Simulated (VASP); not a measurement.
Wanted: the native input for a VASP 6.6.1 run.

```
Task                   : single point
Functional             : r2SCAN
Potentials or basis    : VASP PAW PBE potentials, release 64 (Mn_pv, Sb)
Cutoff                 : 520 eV
k mesh                 : 10 × 10 × 10
Occupations            : gaussian, width 0.05 eV
Spin                   : collinear spin, ferromagnetic start
Starting moments       : [3.5, 0.0] μB
Dipole correction      : no
Further INCAR settings : ALGO = Normal; EDIFF = 1e-07; NBANDS = 20
```

MnSb:

```
Mn Sb
1.0
     0.00000    3.10029    3.10029
     3.10029    0.00000    3.10029
     3.10029    3.10029    0.00000
Mn Sb
1 1
Direct
  0.00000 0.00000 0.00000
  0.25000 0.25000 0.25000
```

The input as run:

POSCAR

```
MnSb
1.0
    0.0000000000      3.1002856324      3.1002856324
    3.1002856324      0.0000000000      3.1002856324
    3.1002856324      3.1002856324      0.0000000000
Mn Sb
1 1
Direct
    0.0000000000      0.0000000000      0.0000000000
    0.2500000000      0.2500000000      0.2500000000
```

INCAR.step1

```
PREC     = Accurate       # precision mode
ENCUT    = 520            # plane-wave cutoff, eV
ISMEAR   = 0              # smearing method
SIGMA    = 0.05           # smearing width, eV
LREAL    = F              # projectors in reciprocal space
LASPH    = T              # aspherical terms in the spheres
NELM     = 150            # most SCF steps
ISPIN    = 2              # spin polarisation
MAGMOM   = 3.5 0          # initial moments
LMAXMIX  = 4              # l up to which the mixer works
NBANDS   = 20             # bands
GGA      = PE             # functional
ALGO     = Normal         # electronic algorithm
EDIFF    = 1E-4           # SCF threshold, eV
LWAVE    = T              # write WAVECAR
LCHARG   = F              # write CHGCAR
```

INCAR.step2

```
PREC     = Accurate       # precision mode
ENCUT    = 520            # plane-wave cutoff, eV
EDIFF    = 1E-7           # SCF threshold, eV
ISMEAR   = 0              # smearing method
SIGMA    = 0.05           # smearing width, eV
LREAL    = F              # projectors in reciprocal space
LASPH    = T              # aspherical terms in the spheres
NELM     = 150            # most SCF steps
ALGO     = Normal         # electronic algorithm
ISIF     = 2              # what is computed and relaxed
LWAVE    = F              # write WAVECAR
LCHARG   = F              # write CHGCAR
ISPIN    = 2              # spin polarisation
MAGMOM   = 3.5 0          # initial moments
LORBIT   = 11             # projections on sites
LMAXMIX  = 4              # l up to which the mixer works
METAGGA  = R2SCAN         # meta-GGA
LMIXTAU  = T            
NBANDS   = 20             # bands
ISTART   = 1
```

KPOINTS

```
Automatic mesh
0
Gamma
  10 10 10
```

Potentials or basis: VASP PAW PBE potentials, release 64 (Mn_pv, Sb).

The run is started by

```bash
$ cat potpaw_PBE.64/Mn_pv/POTCAR potpaw_PBE.64/Sb/POTCAR > POTCAR
$ cp INCAR.step1 INCAR
$ mpirun -np 1 vasp_std > vasp.out
$ cp INCAR.step2 INCAR
$ mpirun -np 1 vasp_std > vasp.out
```

Results of the run:

The pressure is 0.1 GPa and the band gap on the k mesh is zero (filled and empty bands overlap). The net moment is 4.00 μB per cell. The site moments are Mn +4.12; Sb -0.28 μB and the valence electrons inside the program's atomic spheres are Mn 11.41; Sb 2.51.

Caveat: the PAW data sets were made with another functional, which shifts forces and pressure a little; spin-orbit coupling is left out, which moves the levels of the heavy elements; a cell with one magnetic atom can't hold antiferromagnetic order, which such compounds often take.

It took 3.8 min on 1 thread of Intel(R) Xeon(R) 6975P-C (Granite Rapids) (shared host), peak memory 0.3 GiB.
